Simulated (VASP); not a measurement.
# As (Pm-3m) in VASP: single point with PBE

Aim: the single point of As with PBE.

Everything below comes from runs of VASP 6.6.1. Logs are shortened: lines on timing, memory, paths and dates and some standing lists are left out, and cuts for length are marked.

### 1 The cell of the first run

It takes space group Pm-3m (No. 221, cubic). Conventional cell: a = 2.729 Å, b = 2.729 Å, c = 2.729 Å, α = 90.00°, β = 90.00°, γ = 90.00°. Within 3.6 Å of As (site symmetry m-3m) lie 6 As at 2.73 Å.

### 2 Single point, PBE, non-collinear spin, zero start, spin-orbit coupling

Contents of INCAR:

```
PREC = Accurate
ENCUT = 520
EDIFF = 1E-6
ISMEAR = -1
SIGMA = 0.03
LREAL = False
LASPH = True
NELM = 150
ALGO = Normal
ISIF = 2
LWAVE = False
LCHARG = False
MAGMOM = 0 0 0
LORBIT = 11
LSORBIT = True
GGA_COMPAT = False
LORBMOM = True
GGA = PE
NBANDS = 16
```

Contents of KPOINTS:

```
Automatic mesh
0
Gamma
  13 13 13
```

Contents of POSCAR:

```
As
1.0
    2.7293015630      0.0000000000      0.0000000000
    0.0000000000      2.7293015630      0.0000000000
    0.0000000000      0.0000000000      2.7293015630
As
1
Direct
    0.0000000000      0.0000000000      0.0000000000
```

Potentials or basis: VASP PAW PBE potentials, release 64 (As).

The run is started by

```bash
> cat potpaw_PBE.64/As/POTCAR > POTCAR
> mpirun -np 1 vasp_ncl > vasp.out
```

OUTCAR:

```text
PREC = Accurate
   ENCUT = 520
   EDIFF = 1E-6
   ISMEAR = -1
   LREAL = False
   LASPH = True
   NELM = 150
   ISIF = 2
   LORBIT = 11
   LSORBIT = True
   GGA = PE

 ion  position               nearest neighbor table
   1  0.000  0.000  0.000-

  LATTYP: Found a simple cubic cell.
 ALAT       =     2.7293015630

  Lattice vectors:

 A1 = (   2.7293015630,   0.0000000000,   0.0000000000)
 A2 = (   0.0000000000,   2.7293015630,   0.0000000000)
 A3 = (   0.0000000000,   0.0000000000,   2.7293015630)

Analysis of symmetry for initial positions (statically):
=====================================================================
 Subroutine PRICEL returns:
 Original cell was already a primitive cell.

 Routine SETGRP: Setting up the symmetry group for a
 simple cubic supercell.

 Subroutine GETGRP returns: Found 48 space group operations
 (whereof 48 operations were pure point group operations)
 out of a pool of 48 trial point group operations.

The static configuration has the point symmetry O_h .

Analysis of symmetry for dynamics (positions and initial velocities):
=====================================================================
 Subroutine PRICEL returns:
 Original cell was already a primitive cell.

 Routine SETGRP: Setting up the symmetry group for a
 simple cubic supercell.

 Subroutine GETGRP returns: Found 48 space group operations
 (whereof 48 operations were pure point group operations)
 out of a pool of 48 trial point group operations.

The dynamic configuration has the point symmetry O_h .

Analysis of structural, dynamic, and magnetic symmetry:
=====================================================================
 Subroutine PRICEL returns:
 Original cell was already a primitive cell.

 Routine SETGRP: Setting up the symmetry group for a
 simple cubic supercell.

 Subroutine GETGRP returns: Found 48 space group operations
 (whereof 48 operations were pure point group operations)
 out of a pool of 48 trial point group operations.

The overall configuration has the point symmetry O_h .

 Subroutine INISYM returns: Found 48 space group operations
 (whereof 48 operations are pure point group operations),
 and found     1 'primitive' translations

----------------------------------------------------------------------------------------

                                     Primitive cell

[... 148 lines left out ...]
      2      -9.1128      1.00000
      3       9.3627      0.00000
      4       9.3627      0.00000
      5       9.8075      0.00000
      6       9.8075      0.00000
[... 433 lines left out ...]
      3       1.5585      1.00000
      4       1.5585      1.00000
      5       3.9174      1.00000
      6       3.9174      1.00000
[... 8 lines left out ...]
     15      23.7592      0.00000
     16      23.7592      0.00000

 [... further k-points ...]

------------------------ aborting loop because EDIFF is reached ----------------------------------------

  FORCE on cell =-STRESS in cart. coord.  units (eV):
  Direction    XX          YY          ZZ          XY          YZ          ZX
  --------------------------------------------------------------------------------------
  -------------------------------------------------------------------------------------
  Total        0.0305747      0.0305747      0.0305747     -0.0000000     -0.0000000     -0.0000000
  in kB        2.4094482      2.4094482      2.4094482     -0.0000000     -0.0000000     -0.0000000
  external PRESSURE =       2.4094482 kB  Pullay stress =       0.0000000 kB

 VOLUME and BASIS-vectors are now :
 -----------------------------------------------------------------------------
  energy-cutoff  :      520.00
  volume of cell :       20.33
      direct lattice vectors                 reciprocal lattice vectors
     2.729301563  0.000000000  0.000000000     0.366394104  0.000000000  0.000000000
     0.000000000  2.729301563  0.000000000     0.000000000  0.366394104  0.000000000
     0.000000000  0.000000000  2.729301563     0.000000000  0.000000000  0.366394104

 POSITION                                       TOTAL-FORCE (eV/Angst)
 -----------------------------------------------------------------------------------
      0.00000      0.00000      0.00000         0.000000      0.000000      0.000000
 -----------------------------------------------------------------------------------
    total drift:                               -0.000000     -0.000000     -0.000000

  FREE ENERGIE OF THE ION-ELECTRON SYSTEM (eV)
  ---------------------------------------------------
  free  energy   TOTEN  =        -4.5866968909 eV

  energy  without entropy=       -4.5858160180  energy(sigma->0) =       -4.58625645

 orbital moment (x)

 # of ion     p       d       tot
 ----------------------------------------
  1         0.000   0.000   0.000
 ----------------------------------------
            0.000   0.000   0.000

 orbital moment (y)

 # of ion     p       d       tot
 ----------------------------------------
  1         0.000  -0.000  -0.000
 ----------------------------------------
            0.000  -0.000  -0.000

 orbital moment (z)

 # of ion     p       d       tot
 ----------------------------------------
  1         0.000  -0.000  -0.000
 ----------------------------------------
            0.000  -0.000  -0.000

 Spin-Orbit-Coupling matrix elements

 Ion:    1  E_soc:     -0.0251514
 l=   1
     0.0000000    -0.0041873    -0.0041873
    -0.0041873     0.0000000    -0.0041873
    -0.0041873    -0.0041873     0.0000000
 l=   2
     0.0000000    -0.0000013     0.0000000    -0.0000013    -0.0000033
    -0.0000013     0.0000000    -0.0000024    -0.0000013    -0.0000008
     0.0000000    -0.0000024     0.0000000    -0.0000024     0.0000000
    -0.0000013    -0.0000013    -0.0000024     0.0000000    -0.0000008
    -0.0000033    -0.0000008     0.0000000    -0.0000008     0.0000000
 l=   3
     0.0000000     0.0000000     0.0000000     0.0000000     0.0000000     0.0000000     0.0000000
     0.0000000     0.0000000     0.0000000     0.0000000     0.0000000     0.0000000     0.0000000
     0.0000000     0.0000000     0.0000000     0.0000000     0.0000000     0.0000000     0.0000000
     0.0000000     0.0000000     0.0000000     0.0000000     0.0000000     0.0000000     0.0000000
     0.0000000     0.0000000     0.0000000     0.0000000     0.0000000     0.0000000     0.0000000
     0.0000000     0.0000000     0.0000000     0.0000000     0.0000000     0.0000000     0.0000000
     0.0000000     0.0000000     0.0000000     0.0000000     0.0000000     0.0000000     0.0000000

 total charge

# of ion       s       p       d       tot
------------------------------------------
    1        1.301   1.310   0.051   2.662

 magnetization (x)

# of ion       s       p       d       tot
------------------------------------------
    1       -0.000   0.000   0.000  -0.000

 magnetization (y)

# of ion       s       p       d       tot
------------------------------------------
    1        0.000   0.000  -0.000  -0.000

 magnetization (z)

# of ion       s       p       d       tot
------------------------------------------
    1       -0.000   0.000   0.000  -0.000
```

stdout:

```text
POSCAR found type information on POSCAR As
 POSCAR found :  1 types and       1 ions
 scaLAPACK will be used
 LDA part: xc-table for (Slater+PW92), standard interpolation
 POSCAR, INCAR and KPOINTS ok, starting setup
 FFT: planning ... GRIDC
 FFT: planning ... GRID_SOFT
 FFT: planning ... GRID
 WAVECAR not read
 entering main loop
```

It took 22 s on 1 thread of Intel Xeon Platinum 8488C (Sapphire Rapids), shared host; peak memory 0.18 GiB.

What came out:

```yaml
Free_energy: -4.5867 eV
Pressure: 0.2 GPa
Net_moment: 0.00 μB per cell
Valence_electrons_inside_the_program's_atomic_spheres: As 2.66
```

Moments on the atoms (μB; x, y, z):
```
As  0.00 0.00 0.00
```
